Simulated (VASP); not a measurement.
Crystal: BeH2.

```
Be H
1.0
     3.91292    0.00000    0.00000
     0.00000    3.91292    0.00000
     0.00000    0.00000    2.91759
Be H
2 4
Direct
  0.00000 0.00000 0.09718
  0.50000 0.50000 0.95783
  0.15989 0.15989 0.72953
  0.84011 0.84011 0.72953
  0.84011 0.15989 0.72953
  0.15989 0.84011 0.72953
```

The cell was generated, and may not be a known phase.

* Program: VASP 6.6.1
* Task: relaxation of cell and atoms
* Functional: PBE
* Potentials or basis: VASP PAW PBE potentials, release 64 (Be, H)
* Cutoff: 600 eV
* k mesh: 3 × 3 × 4
* Occupations: gaussian, width 0.15 eV
* Spin: no spin polarisation

At the start: pressure -2.5 GPa; volume 7.45 Å³/atom.

Question: Where does the relaxation end?

Answer: Over 20 steps the energy falls by 456.7 meV/atom and the volume is 6.12 Å³/atom (-17.9 %); space group P4mm (No. 99, to 0.1 Å) before and after.

The path:
| step | energy change (eV) | largest force (eV/Å) | pressure (GPa) | volume (Å³) |
| --- | --- | --- | --- | --- |
| 1 | 0.0000 | 1.9227 | -2.52 | 44.67 |
| 2 | -0.5868 | 1.1092 | -7.77 | 43.92 |
| 3 | -0.9876 | 1.1209 | -10.48 | 43.03 |
| 4 | -1.4089 | 1.1410 | -10.09 | 41.28 |
| 5 | -1.7889 | 1.3068 | 2.54 | 36.21 |
| 6 | -1.7940 | 1.0611 | 0.29 | 36.83 |
| 7 | -2.4929 | 0.8805 | 3.98 | 34.27 |
| 8 | -2.5480 | 0.8174 | 5.63 | 33.60 |
| 9 | -2.4942 | 0.8137 | 10.58 | 32.19 |
| 10 | -2.5550 | 0.7900 | 7.03 | 33.18 |
| 11 | -2.6944 | 0.2831 | 0.75 | 34.99 |
| 12 | -2.6953 | 0.2776 | 0.28 | 35.16 |
| 13 | -2.7045 | 0.1956 | 0.31 | 35.29 |
| 14 | -2.7093 | 0.1210 | 0.39 | 35.48 |
| 15 | -2.7139 | 0.1078 | 0.12 | 35.69 |
| 16 | -2.7230 | 0.0989 | -0.67 | 36.33 |
| 17 | -2.7234 | 0.1978 | -2.30 | 37.61 |
| 18 | -2.7260 | 0.1404 | -1.48 | 36.98 |
| 19 | -2.7302 | 0.1203 | -1.08 | 36.91 |
| 20 | -2.7400 | 0.0730 | 0.15 | 36.69 |

Final structure:
```cif
data_structure
_symmetry_space_group_name_H-M 'P 1'
_symmetry_Int_Tables_number 1
_cell_length_a 3.9430
_cell_length_b 3.9430
_cell_length_c 2.3600
_cell_angle_alpha 90.000
_cell_angle_beta 90.000
_cell_angle_gamma 90.000
_cell_volume 36.69
loop_
_atom_site_label
_atom_site_type_symbol
_atom_site_fract_x
_atom_site_fract_y
_atom_site_fract_z
_atom_site_occupancy
Be1 Be 0.00000 0.00000 0.00002 1
Be2 Be 0.50000 0.50000 0.00092 1
H1 H 0.24990 0.24990 0.74305 1
H2 H 0.75010 0.75010 0.74305 1
H3 H 0.75010 0.24990 0.74305 1
H4 H 0.24990 0.75010 0.74305 1
```

Caveat: the k points lie up to 0.67 Å⁻¹ apart in the final cell; the volume moved by over 15 % at a fixed basis, so the end points are rough; the relaxation stopped at a loose force limit of 0.08 eV/Å, so its end isn't a converged minimum.

The PBE cell relaxation behind this (6 atoms in its input) took 2.4 min (wall time) on one MPI rank of Intel Xeon 8481C. The command was `mpirun -np 1 vasp_std > vasp.out`. The host was shared, so the time is rough.
